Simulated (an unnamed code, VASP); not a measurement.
# One calculation of TiAl3, two programs

INCAR

```
PREC     = Accurate       # precision mode
ENCUT    = 550            # plane-wave cutoff, eV
EDIFF    = 1E-6           # SCF threshold, eV
ISMEAR   = 0              # smearing method
SIGMA    = 0.15           # smearing width, eV
LREAL    = False          # projectors in reciprocal space
LASPH    = True           # aspherical terms in the spheres
NELM     = 300            # most SCF steps
ALGO     = All            # electronic algorithm
ISIF     = 2              # what is computed and relaxed
LWAVE    = False          # write WAVECAR
LCHARG   = False          # write CHGCAR
NBANDS   = 18             # bands
GGA_COMPAT= False        
ISEARCH  = 1            
KPAR     = 4
```

KPOINTS

```
Automatic mesh
0
Gamma
  16 16 16
```

File POSCAR:

```
TiAl3
1.0
   -1.9568920595      1.9568920595      4.1648533702
    1.9568920595     -1.9568920595      4.1648533702
    1.9568920595      1.9568920595     -4.1648533702
Ti Al
1 3
Direct
    0.0000000000      0.0000000000      0.0000000000
    0.5000000000      0.5000000000      0.0000000000
    0.7500000000      0.2500000000      0.5000000000
    0.2500000000      0.7500000000      0.5000000000
```

Input for the unnamed code:

```yaml
crystal:
  lattice:
    - [-1.9568920595, 1.9568920595, 4.1648533702]
    - [1.9568920595, -1.9568920595, 4.1648533702]
    - [1.9568920595, 1.9568920595, -4.1648533702]
  atoms:
    - { symbol: Ti, position: [0.0, 0.0, 0.0] }
    - { symbol: Al, position: [0.5, 0.5, 0.0] }
    - { symbol: Al, position: [0.75, 0.25, 0.5] }
    - { symbol: Al, position: [0.25, 0.75, 0.5] }
basis:
  ecutwfc: 520.0
kpoints:
  mp_grid: { grid: [16, 16, 16] }
hamiltonian:
  xc: lda
  pseudopotentials: { kind: paw, paw: { folder: soft_1 } }
scf:
  occupations: { method: gaussian, width: 0.15 }
output:
  forces: true
  stress: true
  eigenvalues: true
```

Alike in both runs: task single point; functional LDA; k mesh 16 × 16 × 16; occupations gaussian, width 0.15 eV; no spin polarisation.

|  | VASP | unnamed code |
| --- | --- | --- |
| version | VASP 6.6.1 | unnamed code |
| potentials or method | VASP PAW LDA potentials, release 64 (Ti_sv, Al) | scalar-relativistic, plane waves, PAW |
| plane-wave cutoff (eV) | 550 | 520 |
| valence electrons in the cell | 21 | 21 |

The unnamed code gave:

| Item | Value |
| --- | --- |
| gap on the k mesh at the Fermi level (eV) | none |
| pressure (GPa) | -5.4 |
| traceless stress, the component that is largest in VASP (GPa) | 5.88 |

What did VASP give for the same quantities?

gap on the k mesh at the Fermi level (eV): none; pressure (GPa): -5.3; traceless stress, the component that is largest in VASP (GPa): 5.89.

The unnamed code warns that its potentials were made for another functional, while VASP's fit it. LDA's correlation is that of Perdew and Zunger in VASP and of Perdew and Wang (1992) in the unnamed code. A gap of «none» marks a metal or a gap that the smearing closes.

Time and hardware:

- unnamed code: 34 s of wall time on 2 threads of an Arm Neoverse N1, started by `dft run input.yaml --threads 2 --pin off --max-ram 4096MiB --backend cpu --events-out ev --progress --plain --runs-dir out`.

Each run was timed once on a shared host, so it is rough. A time includes anything else that the run computed. The unnamed code was a development build. These times show the scale of the cost.
